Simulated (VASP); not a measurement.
# CmC (P6_3/mmc) in VASP: single point with PBE

Aim: the single point of CmC with PBE.

Everything below comes from runs of VASP 6.6.1. Logs are shortened: lines on timing, memory, paths and dates and some standing lists are left out, and cuts for length are marked.

### 1 The cell of the first run

It takes space group P6_3/mmc (No. 194, hexagonal). Conventional cell: a = 3.506 Å, b = 3.506 Å, c = 6.075 Å, α = 90.00°, β = 90.00°, γ = 120.00°. Cm (site symmetry -6m2) has 6 C at 2.53 Å within 3.3 Å. Within 3.3 Å of C (site symmetry -3m) lie 6 Cm at 2.53 Å and 2 C at 3.04 Å.

### 2 Single point, PBE, collinear spin

Input file POSCAR:

```
CmC
1.0
    3.5059018738      0.0000000000      0.0000000000
   -1.7529509369      3.0362000859      0.0000000000
    0.0000000000      0.0000000000      6.0753950926
Cm C
2 2
Direct
    0.3333333333      0.6666666667      0.2500000000
    0.6666666667      0.3333333333      0.7500000000
    0.0000000000      0.0000000000      0.0000000000
    0.0000000000      0.0000000000      0.5000000000
```

Input file INCAR.step1:

```
  PREC = Accurate
  ENCUT = 520
  EDIFF = 1E-6
  ISMEAR = 0
  SIGMA = 0.05
  LREAL = False
  LASPH = True
  NELM = 150
  ALGO = Normal
  ISIF = 2
  LWAVE = False
  LCHARG = True
  ISPIN = 2
  MAGMOM = 6.71 6.71 0 0
  LMAXMIX = 6
  GGA = PE
  NBANDS = 34
```

Input file KPOINTS.step1:

```
regular mesh
0
Gamma
  12 12 6
```

Input file INCAR.step2:

```
  PREC = Accurate
  ENCUT = 520
  EDIFF = 1E-6
  ISMEAR = -5
  SIGMA = 0.05
  LREAL = False
  LASPH = True
  NELM = 150
  ALGO = Normal
  ISIF = 2
  LWAVE = False
  LCHARG = False
  ISPIN = 2
  MAGMOM = 6.71 6.71 0 0
  LORBIT = 11
  LMAXMIX = 6
  GGA = PE
  NBANDS = 34
  NEDOS = 2001
  ICHARG = 11
```

Input file KPOINTS.step2:

```
regular mesh
0
Gamma
  18 18 9
```

Potentials or basis: VASP PAW PBE potentials, release 64 (Cm, C).

On the command line:

```
$ cat potpaw_PBE.64/Cm/POTCAR potpaw_PBE.64/C/POTCAR > POTCAR
$ cp INCAR.step1 INCAR
$ cp KPOINTS.step1 KPOINTS
$ mpirun -np 1 vasp_std > vasp.out
$ cp INCAR.step2 INCAR
$ cp KPOINTS.step2 KPOINTS
$ mpirun -np 1 vasp_std > vasp.out
```

OUTCAR:

```text
PREC = Accurate
   ENCUT = 520
   EDIFF = 1E-6
   ISMEAR = -5
   LREAL = False
   LASPH = True
   NELM = 150
   ISIF = 2
   ISPIN = 2
   LORBIT = 11
   GGA = PE
   ICHARG = 11

 ion  position               nearest neighbor table
   1  0.333  0.667  0.250-   3 2.53   4 2.53   3 2.53   4 2.53   3 2.53   4 2.53
   2  0.667  0.333  0.750-   3 2.53   4 2.53   3 2.53   4 2.53   3 2.53   4 2.53
   3  0.000  0.000  0.000-   1 2.53   2 2.53   2 2.53   1 2.53   2 2.53   1 2.53
   4  0.000  0.000  0.500-   1 2.53   2 2.53   2 2.53   1 2.53   2 2.53   1 2.53

  LATTYP: Found a hexagonal cell.
 ALAT       =     3.5059018738
 C/A-ratio  =     1.7329050588

  Lattice vectors:

 A1 = (   3.5059018738,   0.0000000000,   0.0000000000)
 A2 = (  -1.7529509369,   3.0362000859,   0.0000000000)
 A3 = (   0.0000000000,   0.0000000000,   6.0753950926)

Analysis of symmetry for initial positions (statically):
=====================================================================
 Subroutine PRICEL returns:
 Original cell was already a primitive cell.

 Routine SETGRP: Setting up the symmetry group for a
 hexagonal supercell.

 Subroutine GETGRP returns: Found 24 space group operations
 (whereof 12 operations were pure point group operations)
 out of a pool of 24 trial point group operations.

The static configuration has the point symmetry D_3d.
 The point group associated with its full space group is D_6h.

Analysis of symmetry for dynamics (positions and initial velocities):
=====================================================================
 Subroutine PRICEL returns:
 Original cell was already a primitive cell.

 Routine SETGRP: Setting up the symmetry group for a
 hexagonal supercell.

 Subroutine GETGRP returns: Found 24 space group operations
 (whereof 12 operations were pure point group operations)
 out of a pool of 24 trial point group operations.

The dynamic configuration has the point symmetry D_3d.
 The point group associated with its full space group is D_6h.

Analysis of structural, dynamic, and magnetic symmetry:
=====================================================================
 Subroutine PRICEL returns:
 Original cell was already a primitive cell.

 Routine SETGRP: Setting up the symmetry group for a
 hexagonal supercell.

 Subroutine GETGRP returns: Found 24 space group operations
 (whereof 12 operations were pure point group operations)
 out of a pool of 24 trial point group operations.

The overall configuration has the point symmetry D_3d.
 The point group associated with its full space group is D_6h.

 Subroutine INISYM returns: Found 24 space group operations
 (whereof 12 operations are pure point group operations),
 and found     1 'primitive' translations

----------------------------------------------------------------------------------------

                                     Primitive cell

  volume of cell :      64.6703

  direct lattice vectors                    reciprocal lattice vectors
     3.505901874  0.000000000  0.000000000     0.285233311  0.164679529  0.000000000
    -1.752950937  3.036200086  0.000000000     0.000000000  0.329359058  0.000000000
     0.000000000  0.000000000  6.075395093     0.000000000  0.000000000  0.164598349

  length of vectors
     3.505901874  3.505901874  6.075395093     0.329359058  0.329359058  0.164598349

  position of ions in fractional coordinates (direct lattice)
     0.333333333  0.666666667  0.250000000
     0.666666667  0.333333333  0.750000000
     0.000000000  0.000000000  0.000000000
     0.000000000  0.000000000  0.500000000

  ion indices of the primitive-cell ions
   primitive index   ion index
                 1           1
                 2           2
                 3           3
                 4           4

----------------------------------------------------------------------------------------

 KPOINTS: regular mesh

Automatic generation of k-mesh.
 Grid dimensions read from file:
 generate k-points for:   18   18    9

 Generating k-lattice:

  Cartesian coordinates                     Fractional coordinates (reciprocal lattice)
     0.015846295  0.009148863  0.000000000     0.055555556  0.000000000  0.000000000
     0.000000000  0.018297725  0.000000000     0.000000000  0.055555556  0.000000000
     0.000000000  0.000000000  0.018288705     0.000000000  0.000000000  0.111111111

  Length of vectors
     0.018297725  0.018297725  0.018288705

  Shift w.r.t. Gamma in fractional coordinates (k-lattice)
     0.000000000  0.000000000  0.000000000

 TETIRR: Found   2805 inequivalent tetrahedra from    17496

 Subroutine IBZKPT returns following result:
 ===========================================

 Found    185 irreducible k-points:

 Following reciprocal coordinates:
            Coordinates               Weight
  0.000000  0.000000  0.000000      1.000000
  0.055556 -0.000000  0.000000      6.000000
  0.111111 -0.000000  0.000000      6.000000
  0.166667 -0.000000  0.000000      6.000000
  0.222222  0.000000  0.000000      6.000000
  0.277778 -0.000000  0.000000      6.000000
[... 16 lines left out ...]
  0.333333  0.111111  0.000000     12.000000
  0.388889  0.111111  0.000000     12.000000
 [... further k-points ...]
   k-points           NKPTS =    185   k-points in BZ     NKDIM =    185   number of bands    NBANDS=     34
   number of dos      NEDOS =   2001   number of ions     NIONS =      4
   total plane-waves  NPLWV =  37632
   dimension x,y,z NGX =    28 NGY =   28 NGZ =   48
   dimension x,y,z NGXF=    56 NGYF=   56 NGZF=   96
   ions per type =               2   2
   NGX,Y,Z   is equivalent  to a cutoff of  13.28, 13.28, 13.13 a.u.
   NGXF,Y,Z  is equivalent  to a cutoff of  26.55, 26.55, 26.27 a.u.
 SYSTEM =  unknown system
   PREC   = accura    normal or accurate (medium, high low for compatibility)
   ISTART =      0    job   : 0-new  1-cont  2-samecut
   ICHARG =     11    charge: 1-file 2-atom 10-const
   ISPIN  =      2    spin polarized calculation?
   LNONCOLLINEAR =      F non collinear calculations
   LSORBIT =      F    spin-orbit coupling
   LASPH  =      T    aspherical Exc in radial PAW
   ENCUT  =  520.0 eV  38.22 Ry    6.18 a.u.   6.52  6.52 11.30*2*pi/ulx,y,z
   NELM   =    150;   NELMIN=  2; NELMDL=  0     # of ELM steps
   EDIFF  = 0.1E-05   stopping-criterion for ELM
   LREAL  =      F    real-space projection
   EDIFFG = 0.1E-04   stopping-criterion for IOM
   NSW    =      0    number of steps for IOM
   IBRION =     -1    ionic relax: 0-MD 1-quasi-New 2-CG
   NFREE  =      0    steps in history (QN), initial steepest desc. (CG)
   ISIF   =      2    stress and relaxation
   ISYM   =      2    0-nonsym 1-usesym 2-fastsym
   POTIM  = 0.5000    time-step for ionic-motion
   TEBEG  =    0.0;   TEEND  =   0.0 temperature during run
   PSTRESS=    0.0 pullay stress
   NELECT =      44.0000    total number of electrons
   NUPDOWN=      -1.0000    fix difference up-down
   EMIN   =  10.00;   EMAX   =-10.00  energy-range for DOS
   EFERMI =   0.00;   METHOD = LEGACY
   ISMEAR =    -5;   SIGMA  =   0.05  broadening in eV -4-tet -1-fermi 0-gaus
   EFERMI_NEDOS =   21; number of points for ismear=-14 and -15
   IALGO  =     38    algorithm
   IMIX   =      4    mixing-type and parameters
     AMIX     =   0.40;   BMIX     =  1.00
     AMIX_MAG =   1.60;   BMIX_MAG =  1.00
  volume/ion in A,a.u.               =      16.17       109.10
  Fermi-wavevector in a.u.,A,eV,Ry     =   1.439873  2.720965 28.208062  2.073234
  Thomas-Fermi vector in A             =   2.558680
   LORBIT       =     11    0 simple, 1 ext, 2 COOP (PROOUT), +10 PAW based schemes
   GGA     = PE    functional components
   LHFCALC =     F    Hartree Fock is set to
   AEXX    =    0.0000 exact exchange contribution
   IVDW    =     0    specifies the selected vdW correction
   LEPSILON=     F    determine dielectric tensor
   LRPA    =     F    only Hartree local field effects (RPA)
 spin polarized calculation
 Fermi weights with tetrahedron method with Bloechl corrections
  energy-cutoff  :      520.00
  volume of cell :       64.67
 maximum number of plane-waves:      1786
 NGX is ok and might be reduce to    28

 number of electron      44.0000001 magnetization      12.0703329

 Free energy of the ion-electron system (eV)
  ---------------------------------------------------
  ext. energy  EPLUGINS =         0.00000000
  ---------------------------------------------------
  free energy    TOTEN  =       -53.42779464 eV

  energy without entropy =      -53.42779464  energy(sigma->0) =      -53.42779464

 E-fermi :   9.7513     XC(G=0): -11.9998

 val. band max:        9.8058392860   @ k =   0.1667   0.1667   0.0000
 cond. band min:       9.7133711696   @ k =   0.3333   0.1667   0.3333
 fundamental gap:     -0.0924681164
 Fermi energy:         9.7513388317

 spin component 1

 k-point     1 :       0.0000    0.0000    0.0000
  band No.  band energies     occupation
      1     -41.1170      1.00000
      2     -41.0765      1.00000
      3     -11.6476      1.00000
      4     -10.5175      1.00000
      5     -10.5175      1.00000
      6     -10.4548      1.00000
[... 877 lines left out ...]
     33      15.9750      0.00000
     34      15.9967      0.00000

 [... further k-points ...]

 spin component 2

 k-point     1 :       0.0000    0.0000    0.0000
  band No.  band energies     occupation
      1     -37.6373      1.00000
      2     -37.5849      1.00000
      3      -9.5098      1.00000
      4      -7.9325      1.00000
      5      -7.9325      1.00000
      6      -7.9182      1.00000
[... 877 lines left out ...]
     33      17.0461      0.00000
     34      17.1845      0.00000

 [... further k-points ...]
[... 5 lines left out ...]
  --------------------------------------------------------------------------------------
  -------------------------------------------------------------------------------------
  Total       -0.6207170     -0.6207170     -0.4609172      0.0000000     -0.0000000      0.0000000
  in kB      -15.3779882    -15.3779882    -11.4190208      0.0000000     -0.0000000      0.0000000
  external PRESSURE =     -14.0583324 kB  Pullay stress =       0.0000000 kB

 VOLUME and BASIS-vectors are now :
 -----------------------------------------------------------------------------
  energy-cutoff  :      520.00
  volume of cell :       64.67
      direct lattice vectors                 reciprocal lattice vectors
     3.505901874  0.000000000  0.000000000     0.285233311  0.164679529  0.000000000
    -1.752950937  3.036200086  0.000000000     0.000000000  0.329359058  0.000000000
     0.000000000  0.000000000  6.075395093     0.000000000  0.000000000  0.164598349

 POSITION                                       TOTAL-FORCE (eV/Angst)
 -----------------------------------------------------------------------------------
     -0.00000      2.02413      1.51885        -0.000000     -0.000000      0.000000
      1.75295      1.01207      4.55655         0.000000      0.000000      0.000000
      0.00000      0.00000      0.00000         0.000000      0.000000      0.000000
      0.00000      0.00000      3.03770        -0.000000      0.000000      0.000000
 -----------------------------------------------------------------------------------
    total drift:                               -0.000000      0.000000     -0.000000

  FREE ENERGIE OF THE ION-ELECTRON SYSTEM (eV)
  ---------------------------------------------------
  free  energy   TOTEN  =       -53.4277946394 eV

  energy  without entropy=      -53.4277946394  energy(sigma->0) =      -53.42779464

 total charge

# of ion       s       p       d       f       tot
--------------------------------------------------
    1        2.190   6.270   0.953   6.935  16.347
    2        2.190   6.270   0.953   6.935  16.347
    3        0.902   1.381   0.000   0.000   2.284
    4        0.902   1.381   0.000   0.000   2.284
--------------------------------------------------
tot          6.184  15.303   1.905  13.870  37.262

 magnetization (x)

# of ion       s       p       d       f       tot
--------------------------------------------------
    1        0.025  -0.090   0.124   6.272   6.332
    2        0.025  -0.090   0.124   6.272   6.332
    3       -0.028  -0.331   0.000   0.000  -0.359
    4       -0.028  -0.331   0.000   0.000  -0.359
--------------------------------------------------
tot         -0.005  -0.842   0.249  12.544  11.946
```

It used 1800 s of CPU time on 1 thread of AMD EPYC 7R13 Processor (Zen 3), with other jobs on the host.

What came out:

- Net moment: 12.07 μB per cell
- Site moments: Cm +6.33; C -0.36 μB
- Valence electrons inside the program's atomic spheres: Cm 16.35; C 2.28

Caveat: the magnetic or orbital state may not be the lowest; spin-orbit coupling is left out, which moves the levels of the heavy elements.
